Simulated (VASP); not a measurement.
# LaB6 (Pm-3m) in VASP: notebook

The runs below take LaB6 through single point, with PBE.

Everything below comes from runs of VASP 6.6.1. Logs are shortened: lines on timing, memory, paths and dates and some standing lists are left out, and cuts for length are marked.

### Step 1. The cell of the first run

Symmetry: Pm-3m, No. 221, cubic system. The conventional cell has a = 3.982 Å, b = 3.982 Å, c = 3.982 Å, α = 90.00°, β = 90.00°, γ = 90.00°. La (site symmetry m-3m) has 24 B at 2.92 Å and 6 La at 3.98 Å within 4.0 Å. B (site symmetry 4mm) has 5 B at 1.58 to 1.70 Å within 2.1 Å.

### Step 2. Single point, PBE (9.02 Å³/atom)

File INCAR:

```
SYSTEM = LaB6
PREC = Accurate
ENCUT = 500
EDIFF = 1E-6
ISMEAR = 0
SIGMA = 0.1
LREAL = .False.
LASPH = .True.
NELM = 200
ALGO = Normal
ISIF = 2
LWAVE = .False.
LCHARG = .False.
GGA = PE
NBANDS = 24
GGA_COMPAT = .False.
LMAXMIX = 6
```

File KPOINTS:

```
Automatic mesh
0
Gamma
  8 8 8
  0 0 0
```

File POSCAR:

```
LaB6
1.0
    3.9815479438      0.0000000000      0.0000000000
    0.0000000000      3.9815479438      0.0000000000
    0.0000000000      0.0000000000      3.9815479438
La B
1 6
Direct
    0.5000000000      0.5000000000      0.5000000000
    0.6983564203      0.0000000000      0.0000000000
    0.3016435797      0.0000000000      0.0000000000
    0.0000000000      0.0000000000      0.6983564203
    0.0000000000      0.0000000000      0.3016435797
    0.0000000000      0.3016435797      0.0000000000
    0.0000000000      0.6983564203      0.0000000000
```

Potentials or basis: VASP PAW PBE potentials, release 64 (La, B).

Run with:

```
$ cat potpaw_PBE.64/La/POTCAR potpaw_PBE.64/B/POTCAR > POTCAR
$ mpirun -np 1 vasp_std > vasp.out
```

OUTCAR:

```text
SYSTEM = LaB6
   PREC = Accurate
   ENCUT = 500
   EDIFF = 1E-6
   ISMEAR = 0
   LREAL = .False.
   LASPH = .True.
   NELM = 200
   ISIF = 2
   GGA = PE

 ion  position               nearest neighbor table
   1  0.500  0.500  0.500-   2 2.92   3 2.92   4 2.92   5 2.92   6 2.92   7 2.92   2 2.92   3 2.92
                             6 2.92   7 2.92   2 2.92   3 2.92   4 2.92   5 2.92   2 2.92   3 2.92
   2  0.698  0.000  0.000-   3 1.58   4 1.70   5 1.70   6 1.70   7 1.70   1 2.92   1 2.92   1 2.92
                             1 2.92
   3  0.302  0.000  0.000-   2 1.58   4 1.70   5 1.70   6 1.70   7 1.70   1 2.92   1 2.92   1 2.92
                             1 2.92
   4  0.000  0.000  0.698-   5 1.58   3 1.70   2 1.70   6 1.70   7 1.70   1 2.92   1 2.92   1 2.92
                             1 2.92
   5  0.000  0.000  0.302-   4 1.58   3 1.70   2 1.70   6 1.70   7 1.70   1 2.92   1 2.92   1 2.92
                             1 2.92
   6  0.000  0.302  0.000-   7 1.58   3 1.70   4 1.70   5 1.70   2 1.70   1 2.92   1 2.92   1 2.92
                             1 2.92
   7  0.000  0.698  0.000-   6 1.58   3 1.70   4 1.70   5 1.70   2 1.70   1 2.92   1 2.92   1 2.92
                             1 2.92

  LATTYP: Found a simple cubic cell.
 ALAT       =     3.9815479438

  Lattice vectors:

 A1 = (   3.9815479438,   0.0000000000,   0.0000000000)
 A2 = (   0.0000000000,   3.9815479438,   0.0000000000)
 A3 = (   0.0000000000,   0.0000000000,   3.9815479438)

Analysis of symmetry for initial positions (statically):
=====================================================================
 Subroutine PRICEL returns:
 Original cell was already a primitive cell.

 Routine SETGRP: Setting up the symmetry group for a
 simple cubic supercell.

 Subroutine GETGRP returns: Found 48 space group operations
 (whereof 48 operations were pure point group operations)
 out of a pool of 48 trial point group operations.

The static configuration has the point symmetry O_h .

Analysis of symmetry for dynamics (positions and initial velocities):
=====================================================================
 Subroutine PRICEL returns:
 Original cell was already a primitive cell.

 Routine SETGRP: Setting up the symmetry group for a
 simple cubic supercell.

 Subroutine GETGRP returns: Found 48 space group operations
 (whereof 48 operations were pure point group operations)
 out of a pool of 48 trial point group operations.

The dynamic configuration has the point symmetry O_h .

 Subroutine INISYM returns: Found 48 space group operations
 (whereof 48 operations are pure point group operations),
 and found     1 'primitive' translations

----------------------------------------------------------------------------------------

                                     Primitive cell

  volume of cell :      63.1184

  direct lattice vectors                    reciprocal lattice vectors
     3.981547944  0.000000000  0.000000000     0.251158598  0.000000000  0.000000000
     0.000000000  3.981547944  0.000000000     0.000000000  0.251158598  0.000000000
     0.000000000  0.000000000  3.981547944     0.000000000  0.000000000  0.251158598

  length of vectors
     3.981547944  3.981547944  3.981547944     0.251158598  0.251158598  0.251158598

  position of ions in fractional coordinates (direct lattice)
     0.500000000  0.500000000  0.500000000
     0.698356420  0.000000000  0.000000000
     0.301643580  0.000000000  0.000000000
     0.000000000  0.000000000  0.698356420
     0.000000000  0.000000000  0.301643580
     0.000000000  0.301643580  0.000000000
     0.000000000  0.698356420  0.000000000

  ion indices of the primitive-cell ions
   primitive index   ion index
                 1           1
                 2           2
                 3           3
                 4           4
                 5           5
                 6           6
                 7           7

----------------------------------------------------------------------------------------

 KPOINTS: Automatic mesh

Automatic generation of k-mesh.
 Grid dimensions read from file:
 generate k-points for:    8    8    8

 Generating k-lattice:

  Cartesian coordinates                     Fractional coordinates (reciprocal lattice)
     0.031394825  0.000000000  0.000000000     0.125000000  0.000000000  0.000000000
     0.000000000  0.031394825  0.000000000     0.000000000  0.125000000  0.000000000
     0.000000000  0.000000000  0.031394825     0.000000000  0.000000000  0.125000000

  Length of vectors
     0.031394825  0.031394825  0.031394825

  Shift w.r.t. Gamma in fractional coordinates (k-lattice)
     0.000000000  0.000000000  0.000000000

 Subroutine IBZKPT returns following result:
 ===========================================

 Found     35 irreducible k-points:

 Following reciprocal coordinates:
            Coordinates               Weight
  0.000000  0.000000  0.000000      1.000000
  0.125000  0.000000  0.000000      6.000000
  0.250000  0.000000  0.000000      6.000000
  0.375000  0.000000  0.000000      6.000000
  0.500000  0.000000  0.000000      3.000000
  0.125000  0.125000  0.000000     12.000000
[... 16 lines left out ...]
  0.375000  0.375000  0.125000     24.000000
  0.500000  0.375000  0.125000     24.000000
 [... further k-points ...]
   k-points           NKPTS =     35   k-points in BZ     NKDIM =     35   number of bands    NBANDS=     24
   number of dos      NEDOS =    301   number of ions     NIONS =      7
   total plane-waves  NPLWV =  27000
   dimension x,y,z NGX =    30 NGY =   30 NGZ =   30
   dimension x,y,z NGXF=    60 NGYF=   60 NGZF=   60
   ions per type =               1   6
   NGX,Y,Z   is equivalent  to a cutoff of  12.53, 12.53, 12.53 a.u.
   NGXF,Y,Z  is equivalent  to a cutoff of  25.05, 25.05, 25.05 a.u.
 SYSTEM =  LaB6
   PREC   = accura    normal or accurate (medium, high low for compatibility)
   ISTART =      0    job   : 0-new  1-cont  2-samecut
   ICHARG =      2    charge: 1-file 2-atom 10-const
   ISPIN  =      1    spin polarized calculation?
   LNONCOLLINEAR =      F non collinear calculations
   LSORBIT =      F    spin-orbit coupling
   LASPH  =      T    aspherical Exc in radial PAW
   ENCUT  =  500.0 eV  36.75 Ry    6.06 a.u.   7.26  7.26  7.26*2*pi/ulx,y,z
   NELM   =    200;   NELMIN=  2; NELMDL= -5     # of ELM steps
   EDIFF  = 0.1E-05   stopping-criterion for ELM
   LREAL  =      F    real-space projection
   EDIFFG = 0.1E-04   stopping-criterion for IOM
   NSW    =      0    number of steps for IOM
   IBRION =     -1    ionic relax: 0-MD 1-quasi-New 2-CG
   NFREE  =      0    steps in history (QN), initial steepest desc. (CG)
   ISIF   =      2    stress and relaxation
   ISYM   =      2    0-nonsym 1-usesym 2-fastsym
   POTIM  = 0.5000    time-step for ionic-motion
   TEBEG  =    0.0;   TEEND  =   0.0 temperature during run
   PSTRESS=    0.0 pullay stress
   NELECT =      29.0000    total number of electrons
   NUPDOWN=      -1.0000    fix difference up-down
   EMIN   =  10.00;   EMAX   =-10.00  energy-range for DOS
   EFERMI =   0.00;   METHOD = LEGACY
   ISMEAR =     0;   SIGMA  =   0.10  broadening in eV -4-tet -1-fermi 0-gaus
   EFERMI_NEDOS =   21; number of points for ismear=-14 and -15
   IALGO  =     38    algorithm
   IMIX   =      4    mixing-type and parameters
     AMIX     =   0.40;   BMIX     =  1.00
     AMIX_MAG =   1.60;   BMIX_MAG =  1.00
  volume/ion in A,a.u.               =       9.02        60.85
  Fermi-wavevector in a.u.,A,eV,Ry     =   1.263249  2.387194 21.712142  1.595797
  Thomas-Fermi vector in A             =   2.396615
   LORBIT       =      0    0 simple, 1 ext, 2 COOP (PROOUT), +10 PAW based schemes
   GGA     = PE    functional components
   LHFCALC =     F    Hartree Fock is set to
   AEXX    =    0.0000 exact exchange contribution
   IVDW    =     0    specifies the selected vdW correction
   LEPSILON=     F    determine dielectric tensor
   LRPA    =     F    only Hartree local field effects (RPA)
 non-spin polarized calculation
 Gauss-broadening in eV      SIGMA  =   0.10
  energy-cutoff  :      500.00
  volume of cell :       63.12
 maximum number of plane-waves:      1628
 NGX is ok and might be reduce to    30
   NGX = 15   NGY = 15   NGZ = 15

 number of electron      28.9999998 magnetization

 Free energy of the ion-electron system (eV)
  ---------------------------------------------------
  ext. energy  EPLUGINS =         0.00000000
  ---------------------------------------------------
  free energy    TOTEN  =       -48.37032076 eV

  energy without entropy =      -48.36688047  energy(sigma->0) =      -48.36860061

 E-fermi :   9.6861     XC(G=0): -11.8249

 val. band max:        9.5574235896   @ k =   0.3750   0.2500   0.1250
 cond. band min:       9.6966841410   @ k =   0.2500   0.2500   0.0000
 fundamental gap:      0.1392605514
 Fermi energy:         9.6861315761

 k-point     1 :       0.0000    0.0000    0.0000
  band No.  band energies     occupation
      1     -22.8497      2.00000
      2      -6.6849      2.00000
      3      -6.6849      2.00000
      4      -6.6849      2.00000
      5      -6.5146      2.00000
      6       1.3453      2.00000
[... 16 lines left out ...]
     23      12.3802      0.00000
     24      13.6076      0.00000

 k-point     2 :       0.1250    0.0000    0.0000
  band No.  band energies     occupation
      1     -22.8430      2.00000
      2      -7.1480      2.00000
      3      -6.6638      2.00000
      4      -6.6638      2.00000
      5      -6.0665      2.00000
      6       0.6359      2.00000
[... 16 lines left out ...]
     23      12.4942      0.00000
     24      13.5288      0.00000

 k-point     3 :       0.2500    0.0000    0.0000
  band No.  band energies     occupation
      1     -22.8268      2.00000
      2      -7.6288      2.00000
      3      -6.6120      2.00000
      4      -6.6120      2.00000
      5      -5.5979      2.00000
      6      -0.3400      2.00000
[... 16 lines left out ...]
     23      12.8985      0.00000
     24      12.9551      0.00000
[... 514 lines left out ...]
 k-point    23 :       0.3750    0.3750    0.1250
  band No.  band energies     occupation
      1     -22.7668      2.00000
      2      -7.4827      2.00000
      3      -7.2503      2.00000
      4      -6.5760      2.00000
      5      -5.6770      2.00000
      6      -0.0878      2.00000
[... 16 lines left out ...]
     23      13.1846      0.00000
     24      13.8165      0.00000

 k-point    24 :       0.5000    0.3750    0.1250
  band No.  band energies     occupation
      1     -22.7603      2.00000
      2      -7.4844      2.00000
      3      -7.2377      2.00000
      4      -6.5524      2.00000
      5      -5.8003      2.00000
      6      -0.0160      2.00000
[... 16 lines left out ...]
     23      13.4715      0.00000
     24      13.7619      0.00000

 [... further k-points ...]
[... 5 lines left out ...]
  --------------------------------------------------------------------------------------
  -------------------------------------------------------------------------------------
  Total       11.0486333     11.0486333     11.0486333      0.0000000      0.0000000      0.0000000
  in kB      280.4550678    280.4550678    280.4550678      0.0000000      0.0000000      0.0000000
  external PRESSURE =     280.4550678 kB  Pullay stress =       0.0000000 kB

 VOLUME and BASIS-vectors are now :
 -----------------------------------------------------------------------------
  energy-cutoff  :      500.00
  volume of cell :       63.12
      direct lattice vectors                 reciprocal lattice vectors
     3.981547944  0.000000000  0.000000000     0.251158598  0.000000000  0.000000000
     0.000000000  3.981547944  0.000000000     0.000000000  0.251158598  0.000000000
     0.000000000  0.000000000  3.981547944     0.000000000  0.000000000  0.251158598

 POSITION                                       TOTAL-FORCE (eV/Angst)
 -----------------------------------------------------------------------------------
      1.99077      1.99077      1.99077         0.000000      0.000000      0.000000
      2.78054      0.00000      0.00000        -0.029237      0.000000     -0.000000
      1.20101      0.00000      0.00000         0.029237     -0.000000      0.000000
      0.00000      0.00000      2.78054         0.000000     -0.000000     -0.029237
      0.00000      0.00000      1.20101        -0.000000      0.000000      0.029237
      0.00000      1.20101      0.00000        -0.000000      0.029237     -0.000000
      0.00000      2.78054      0.00000         0.000000     -0.029237      0.000000
 -----------------------------------------------------------------------------------
    total drift:                                0.000000     -0.000000     -0.000000

  FREE ENERGIE OF THE ION-ELECTRON SYSTEM (eV)
  ---------------------------------------------------
  free  energy   TOTEN  =       -48.3703207635 eV

  energy  without entropy=      -48.3668804656  energy(sigma->0) =      -48.36860061
```

Wall time 78 s (1 thread of Intel Xeon 8481C, shared host); peak memory 0.21 GiB.

What came out:

| Quantity | Value |
| --- | --- |
| Free energy | -48.3703 eV |
| Pressure | 28.0 GPa |
| Largest force | 0.029 eV/Å |
| Band gap on the k mesh | zero (an odd number of electrons rules out a gap without spin polarisation) |

Forces in eV/Å, atoms in the order of the input:
```
La   0.000  0.000  0.000
B   -0.029  0.000  0.000
B    0.029  0.000  0.000
B    0.000  0.000 -0.029
B    0.000  0.000  0.029
B    0.000  0.029  0.000
B    0.000 -0.029  0.000
```

Caveat: the cell stands under pressure; spin-orbit coupling is left out, which moves the levels of the heavy elements; an odd number of electrons without spin polarisation forces a metal; a magnetic or distorted state may lie lower.

### Step 3. Single point, PBE (9.94 Å³/atom)

This run uses another cell than the first one, of 9.94 Å³/atom.

File INCAR:

```
SYSTEM = LaB6
ALGO     = Normal         ! electronic algorithm
EDIFF    = 1E-6           ! SCF threshold, eV
ENCUT    = 500            ! plane-wave cutoff, eV
GGA      = PE             ! functional
GGA_COMPAT= .FALSE.      
ISIF     = 2              ! what is computed and relaxed
ISMEAR   = 0              ! smearing method
LASPH    = .TRUE.         ! aspherical terms in the spheres
LCHARG   = .TRUE.         ! write CHGCAR
LELF     = .TRUE.         ! ELF
LMAXMIX  = 6              ! l up to which the mixer works
LREAL    = .FALSE.        ! projectors in reciprocal space
LVHAR    = .TRUE.       
LWAVE    = .FALSE.        ! write WAVECAR
NBANDS   = 24             ! bands
NELM     = 200            ! most SCF steps
PREC     = Accurate       ! precision mode
SIGMA    = 0.1            ! smearing width, eV
```

File KPOINTS:

```
k-points
0
G
  8 8 8
  0 0 0
```

File POSCAR:

```
LaB6
1.0
    4.1129014525      0.0000000000      0.0000000000
    0.0000000000      4.1129014525      0.0000000000
    0.0000000000      0.0000000000      4.1129014525
La B
1 6
Direct
    0.5000000000      0.5000000000      0.5000000000
    0.6994250562      0.0000000000      0.0000000000
    0.3005749438      0.0000000000      0.0000000000
    0.0000000000      0.0000000000      0.6994250562
    0.0000000000      0.0000000000      0.3005749438
    0.0000000000      0.3005749438      0.0000000000
    0.0000000000      0.6994250562      0.0000000000
```

Potentials or basis: VASP PAW PBE potentials, release 64 (La, B).

Run with:

```
$ cat potpaw_PBE.64/La/POTCAR potpaw_PBE.64/B/POTCAR > POTCAR
$ mpirun -np 1 vasp_std > vasp.out
```

It took 75 s on 1 thread of Intel Xeon 8481C, shared host; peak memory 0.21 GiB.

Results (log left out):

| Item | Value |
| --- | --- |
| Free energy | -49.0170 eV |
| Pressure | 5.5 GPa |
| Largest force | 0.018 eV/Å |
| Band gap on the k mesh | zero (an odd number of electrons rules out a gap without spin polarisation) |

Forces on the atoms (eV/Å):
```
La   0.000  0.000  0.000
B   -0.018  0.000  0.000
B    0.018  0.000  0.000
B    0.000  0.000 -0.018
B    0.000  0.000  0.018
B    0.000  0.018  0.000
B    0.000 -0.018  0.000
```

Levels at points of the mesh, in eV from the Fermi level:
| k point | band 10 | band 11 | band 12 | band 13 | band 14 | band 15 | band 16 | band 17 | band 18 | band 19 |
| --- | --- | --- | --- | --- | --- | --- | --- | --- | --- | --- |
| (0.00, 0.00, 0.00) | -6.97 | -6.97 | -1.81 | -1.81 | -1.81 | 0.28 | 0.28 | 0.28 | 1.64 | 1.64 |
| (0.50, 0.00, 0.00) | -6.44 | -3.43 | -3.43 | -3.16 | -2.48 | -1.42 | 1.62 | 1.71 | 1.71 | 2.10 |
| (0.50, 0.50, 0.00) | -6.21 | -4.47 | -4.47 | -2.85 | -2.85 | 1.14 | 1.14 | 2.13 | 2.16 | 2.16 |
| (0.50, 0.50, 0.50) | -4.67 | -4.67 | -2.34 | -2.34 | -2.34 | 1.62 | 1.92 | 1.92 | 1.92 | 1.94 |

Caveat: the cell stands under pressure; spin-orbit coupling is left out, which moves the levels of the heavy elements; an odd number of electrons without spin polarisation forces a metal; a magnetic or distorted state may lie lower.

The gap in the log of VASP goes by the Fermi energy; the results here count the filled bands.